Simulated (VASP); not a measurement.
# BeZn3Te4 in VASP: a series of runs

BeZn3Te4 is run at these levels: PBE; tasks: single point.

All numbers are computed with VASP 6.6.1; they aren't measurements. Logs are shortened: lines on timing, memory, paths and dates and some standing lists are left out, and cuts for length are marked.

### 1 The cell of the first run

Symmetry: P-43m, No. 215, cubic system. The conventional cell has a = 6.044 Å, b = 6.044 Å, c = 6.044 Å, α = 90.00°, β = 90.00°, γ = 90.00°. Within 3.3 Å of Be (site symmetry -43m) lie 4 Te at 2.49 Å. Zn (site symmetry -42m) has 4 Te at 2.66 Å within 3.5 Å. Te (site symmetry 3m) has 1 Be at 2.49 Å and 3 Zn at 2.66 Å within 3.3 Å.

The cell was generated, and may not be a known phase.

### 2 Single point, PBE

File INCAR:

```
ALGO = Normal ; EDIFF = 1E-7
ENCUT = 520 ; GGA = PE
ISIF = 2 ; ISMEAR = 0
LASPH = T ; LCHARG = T
LELF = T ; LREAL = F
LVHAR = T ; LWAVE = F
NBANDS = 41 ; NELM = 100
PREC = Accurate ; SIGMA = 0.2
```

File KPOINTS:

```
k-points
0
Gamma
  3 3 3
```

File POSCAR:

```
BeZn3Te4
1.0
    6.0442086717      0.0000000000      0.0000000000
    0.0000000000      6.0442086717      0.0000000000
    0.0000000000      0.0000000000      6.0442086717
Be Zn Te
1 3 4
Direct
    0.0000000000      0.0000000000      0.0000000000
    0.0000000000      0.5000000000      0.5000000000
    0.5000000000      0.0000000000      0.5000000000
    0.5000000000      0.5000000000      0.0000000000
    0.2378622977      0.2378622977      0.2378622977
    0.7621377023      0.7621377023      0.2378622977
    0.7621377023      0.2378622977      0.7621377023
    0.2378622977      0.7621377023      0.7621377023
```

Potentials or basis: VASP PAW PBE potentials, release 64 (Be, Zn, Te).

The run is started by

```
$ cat potpaw_PBE.64/Be/POTCAR potpaw_PBE.64/Zn/POTCAR potpaw_PBE.64/Te/POTCAR > POTCAR
$ mpirun -np 1 vasp_std > vasp.out
```

OUTCAR:

```text
EDIFF = 1E-7
   ENCUT = 520
   GGA = PE
   ISIF = 2
   ISMEAR = 0
   LASPH = T
   LREAL = F
   NELM = 100
   PREC = Accurate

 ion  position               nearest neighbor table
   1  0.000  0.000  0.000-   5 2.49   6 2.49   7 2.49   8 2.49
   2  0.000  0.500  0.500-   5 2.66   6 2.66   7 2.66   8 2.66
   3  0.500  0.000  0.500-   5 2.66   6 2.66   7 2.66   8 2.66
   4  0.500  0.500  0.000-   5 2.66   6 2.66   7 2.66   8 2.66
   5  0.238  0.238  0.238-   1 2.49   2 2.66   3 2.66   4 2.66
   6  0.762  0.762  0.238-   1 2.49   2 2.66   3 2.66   4 2.66
   7  0.762  0.238  0.762-   1 2.49   2 2.66   3 2.66   4 2.66
   8  0.238  0.762  0.762-   1 2.49   2 2.66   3 2.66   4 2.66

  LATTYP: Found a simple cubic cell.
 ALAT       =     6.0442086717

  Lattice vectors:

 A1 = (   6.0442086717,   0.0000000000,   0.0000000000)
 A2 = (   0.0000000000,   6.0442086717,   0.0000000000)
 A3 = (   0.0000000000,   0.0000000000,   6.0442086717)

Analysis of symmetry for initial positions (statically):
=====================================================================
 Subroutine PRICEL returns:
 Original cell was already a primitive cell.

 Routine SETGRP: Setting up the symmetry group for a
 simple cubic supercell.

 Subroutine GETGRP returns: Found 24 space group operations
 (whereof 24 operations were pure point group operations)
 out of a pool of 48 trial point group operations.

The static configuration has the point symmetry T_d .

Analysis of symmetry for dynamics (positions and initial velocities):
=====================================================================
 Subroutine PRICEL returns:
 Original cell was already a primitive cell.

 Routine SETGRP: Setting up the symmetry group for a
 simple cubic supercell.

 Subroutine GETGRP returns: Found 24 space group operations
 (whereof 24 operations were pure point group operations)
 out of a pool of 48 trial point group operations.

The dynamic configuration has the point symmetry T_d .

 Subroutine INISYM returns: Found 24 space group operations
 (whereof 24 operations are pure point group operations),
 and found     1 'primitive' translations

----------------------------------------------------------------------------------------

                                     Primitive cell

  volume of cell :     220.8098

[... 83 lines left out ...]
   IBRION =     -1    ionic relax: 0-MD 1-quasi-New 2-CG
   NFREE  =      0    steps in history (QN), initial steepest desc. (CG)
   ISIF   =      2    stress and relaxation
   ISYM   =      2    0-nonsym 1-usesym 2-fastsym
   POTIM  = 0.5000    time-step for ionic-motion
   TEBEG  =    0.0;   TEEND  =   0.0 temperature during run
   PSTRESS=    0.0 pullay stress
   NELECT =      62.0000    total number of electrons
   NUPDOWN=      -1.0000    fix difference up-down
   EMIN   =  10.00;   EMAX   =-10.00  energy-range for DOS
   EFERMI =   0.00;   METHOD = LEGACY
   ISMEAR =     0;   SIGMA  =   0.20  broadening in eV -4-tet -1-fermi 0-gaus
   EFERMI_NEDOS =   21; number of points for ismear=-14 and -15
   IALGO  =     38    algorithm
   IMIX   =      4    mixing-type and parameters
     AMIX     =   0.40;   BMIX     =  1.00
     AMIX_MAG =   1.60;   BMIX_MAG =  1.00
  volume/ion in A,a.u.               =      27.60       186.26
  Fermi-wavevector in a.u.,A,eV,Ry     =   1.072011  2.025807 15.635921  1.149208
  Thomas-Fermi vector in A             =   2.207769
   LORBIT       =      0    0 simple, 1 ext, 2 COOP (PROOUT), +10 PAW based schemes
   GGA     = PE    functional components
   LHFCALC =     F    Hartree Fock is set to
   AEXX    =    0.0000 exact exchange contribution
   IVDW    =     0    specifies the selected vdW correction
   LEPSILON=     F    determine dielectric tensor
   LRPA    =     F    only Hartree local field effects (RPA)
 non-spin polarized calculation
 Gauss-broadening in eV      SIGMA  =   0.20
  energy-cutoff  :      520.00
  volume of cell :      220.81
 maximum number of plane-waves:      6031
 NGX is ok and might be reduce to    48

 number of electron      62.0000075 magnetization

 Free energy of the ion-electron system (eV)
  ---------------------------------------------------
  ext. energy  EPLUGINS =         0.00000000
  ---------------------------------------------------
  free energy    TOTEN  =       -23.04012971 eV

  energy without entropy =      -23.04012971  energy(sigma->0) =      -23.04012971

 E-fermi :   4.1585     XC(G=0):  -8.8611

 val. band max:        3.3326808697   @ k =   0.0000   0.0000   0.0000
 cond. band min:       4.9574542199   @ k =   0.0000   0.0000   0.0000
 fundamental gap:      1.6247733502
 Fermi energy:         4.1585310413

 k-point     1 :       0.0000    0.0000    0.0000
  band No.  band energies     occupation
      1      -8.3818      2.00000
      2      -7.1230      2.00000
      3      -7.1230      2.00000
      4      -7.1230      2.00000
      5      -3.4358      2.00000
      6      -3.4358      2.00000
[... 165 lines left out ...]
     40       8.3221      0.00000
     41       9.1328      0.00000

------------------------ aborting loop because EDIFF is reached ----------------------------------------

  FORCE on cell =-STRESS in cart. coord.  units (eV):
  Direction    XX          YY          ZZ          XY          YZ          ZX
  --------------------------------------------------------------------------------------
  -------------------------------------------------------------------------------------
  Total        0.3569417      0.3569417      0.3569417      0.0000000     -0.0000000      0.0000000
  in kB        2.5899386      2.5899386      2.5899386      0.0000000     -0.0000000      0.0000000
  external PRESSURE =       2.5899386 kB  Pullay stress =       0.0000000 kB

 VOLUME and BASIS-vectors are now :
 -----------------------------------------------------------------------------
  energy-cutoff  :      520.00
  volume of cell :      220.81
      direct lattice vectors                 reciprocal lattice vectors
     6.044208672  0.000000000  0.000000000     0.165447630  0.000000000  0.000000000
     0.000000000  6.044208672  0.000000000     0.000000000  0.165447630  0.000000000
     0.000000000  0.000000000  6.044208672     0.000000000  0.000000000  0.165447630

 POSITION                                       TOTAL-FORCE (eV/Angst)
 -----------------------------------------------------------------------------------
      0.00000      0.00000      0.00000         0.000000      0.000000      0.000000
      0.00000      3.02210      3.02210         0.000000      0.000000      0.000000
      3.02210      0.00000      3.02210         0.000000      0.000000      0.000000
      3.02210      3.02210      0.00000         0.000000      0.000000      0.000000
      1.43769      1.43769      1.43769        -0.004036     -0.004036     -0.004036
      4.60652      4.60652      1.43769         0.004036      0.004036     -0.004036
      4.60652      1.43769      4.60652         0.004036     -0.004036      0.004036
      1.43769      4.60652      4.60652        -0.004036      0.004036      0.004036
 -----------------------------------------------------------------------------------
    total drift:                               -0.000000     -0.000000     -0.000000

  FREE ENERGIE OF THE ION-ELECTRON SYSTEM (eV)
  ---------------------------------------------------
  free  energy   TOTEN  =       -23.0401297122 eV

  energy  without entropy=      -23.0401297112  energy(sigma->0) =      -23.04012971
```

It took 53 s on 1 thread of AMD EPYC 7R13 (Zen 3), shared host; peak memory 0.3 GiB.

What came out:

| Property | Result |
| --- | --- |
| Free energy | -23.0401 eV |
| Pressure | 0.3 GPa |
| Largest force | 0.007 eV/Å |
| Band gap on the k mesh | 1.62 eV |

Forces on the atoms (eV/Å):
```
Be   0.000  0.000  0.000
Zn   0.000  0.000  0.000
Zn   0.000  0.000  0.000
Zn   0.000  0.000  0.000
Te  -0.004 -0.004 -0.004
Te   0.004  0.004 -0.004
Te   0.004 -0.004  0.004
Te  -0.004  0.004  0.004
```

Caveat: spin-orbit coupling is left out, which moves the levels of the heavy elements; an odd mesh through Γ misses points on the zone boundary, where band edges can lie.

### 3 Single point, PBE

This run uses another cell than the first one, of 27.68 Å³/atom.

File INCAR:

```
PREC = Accurate ; ENCUT = 520
EDIFF = 1E-6 ; ISMEAR = 0
SIGMA = 0.1 ; LREAL = F
LASPH = T ; NELM = 60
ALGO = Normal ; ISIF = 2
LWAVE = F ; LCHARG = F
GGA = PE ; NBANDS = 41
```

File KPOINTS:

```
Automatic mesh
0
Gamma
  2 2 2
```

File POSCAR:

```
BeZn3Te4
1.0
    6.0500555025      0.0000000000      0.0000000000
    0.0000000000      6.0500555025      0.0000000000
    0.0000000000      0.0000000000      6.0500555025
Be Zn Te
1 3 4
Direct
    0.0000000000      1.0000000000      1.0000000000
    0.0000000000      0.5000000000      0.5000000000
    0.5000000000      0.0000000000      0.5000000000
    0.5000000000      0.5000000000      0.0000000000
    0.2378477031      0.2378477031      0.2378477031
    0.7621522969      0.7621522969      0.2378477031
    0.7621522969      0.2378477031      0.7621522969
    0.2378477031      0.7621522969      0.7621522969
```

Potentials or basis: VASP PAW PBE potentials, release 64 (Be, Zn, Te).

The run is started by

```
$ cat potpaw_PBE.64/Be/POTCAR potpaw_PBE.64/Zn/POTCAR potpaw_PBE.64/Te/POTCAR > POTCAR
$ mpirun -np 1 vasp_std > vasp.out
```

OUTCAR:

```text
PREC = Accurate
   ENCUT = 520
   EDIFF = 1E-6
   ISMEAR = 0
   LREAL = F
   LASPH = T
   NELM = 60
   ISIF = 2
   GGA = PE

 ion  position               nearest neighbor table
   1  0.000  0.000  0.000-   5 2.49   6 2.49   7 2.49   8 2.49
   2  0.000  0.500  0.500-   5 2.66   6 2.66   7 2.66   8 2.66
   3  0.500  0.000  0.500-   5 2.66   6 2.66   7 2.66   8 2.66
   4  0.500  0.500  0.000-   5 2.66   6 2.66   7 2.66   8 2.66
   5  0.238  0.238  0.238-   1 2.49   2 2.66   3 2.66   4 2.66
   6  0.762  0.762  0.238-   1 2.49   2 2.66   3 2.66   4 2.66
   7  0.762  0.238  0.762-   1 2.49   2 2.66   3 2.66   4 2.66
[... 366 lines left out ...]
  Total        0.5680880      0.5680880      0.5680880      0.0000000     -0.0000000      0.0000000
  in kB        4.1100598      4.1100598      4.1100598      0.0000000     -0.0000000      0.0000000
  external PRESSURE =       4.1100598 kB  Pullay stress =       0.0000000 kB

 VOLUME and BASIS-vectors are now :
 -----------------------------------------------------------------------------
  energy-cutoff  :      520.00
  volume of cell :      221.45
      direct lattice vectors                 reciprocal lattice vectors
     6.050055503  0.000000000  0.000000000     0.165287740  0.000000000  0.000000000
     0.000000000  6.050055503  0.000000000     0.000000000  0.165287740  0.000000000
     0.000000000  0.000000000  6.050055503     0.000000000  0.000000000  0.165287740

 POSITION                                       TOTAL-FORCE (eV/Angst)
 -----------------------------------------------------------------------------------
      0.00000      0.00000      0.00000         0.000000      0.000000      0.000000
      0.00000      3.02503      3.02503         0.000000      0.000000      0.000000
      3.02503      0.00000      3.02503         0.000000      0.000000      0.000000
      3.02503      3.02503      0.00000         0.000000      0.000000      0.000000
      1.43899      1.43899      1.43899         0.001366      0.001366      0.001366
      4.61106      4.61106      1.43899        -0.001366     -0.001366      0.001366
      4.61106      1.43899      4.61106        -0.001366      0.001366     -0.001366
      1.43899      4.61106      4.61106         0.001366     -0.001366     -0.001366
 -----------------------------------------------------------------------------------
    total drift:                               -0.000000     -0.000000     -0.000000

  FREE ENERGIE OF THE ION-ELECTRON SYSTEM (eV)
  ---------------------------------------------------
  free  energy   TOTEN  =       -22.7122339520 eV

  energy  without entropy=      -22.7122339520  energy(sigma->0) =      -22.71223395
```

Run time: 40 s. Hardware: 1 thread of AMD EPYC 7R13 (Zen 3), shared host; peak memory 0.29 GiB.

What came out:

```yaml
Free_energy: -22.7122 eV
Pressure: 0.4 GPa
Band_gap_on_the_k_mesh: 1.60 eV
```

Forces on the atoms (eV/Å):
```
Be   0.000  0.000  0.000
Zn   0.000  0.000  0.000
Zn   0.000  0.000  0.000
Zn   0.000  0.000  0.000
Te   0.001  0.001  0.001
Te  -0.001 -0.001  0.001
Te  -0.001  0.001 -0.001
Te   0.001 -0.001 -0.001
```

Levels at points of the mesh, in eV from the valence-band top:
```
           k point  band 29  band 30  band 31  band 32  band 33  band 34
(0.00, 0.00, 0.00)     0.00     0.00     0.00     1.60     2.02     2.02
(0.50, 0.00, 0.00)    -1.45    -1.08    -1.08     2.63     2.75     3.57
(0.50, 0.50, 0.00)    -1.10    -0.98    -0.56     2.73     3.45     3.45
(0.50, 0.50, 0.50)    -0.76    -0.67    -0.67     1.77     1.77     1.77
```

Caveat: the k points lie up to 0.52 Å⁻¹ apart; spin-orbit coupling is left out, which moves the levels of the heavy elements.

[end of part 1 of 2]
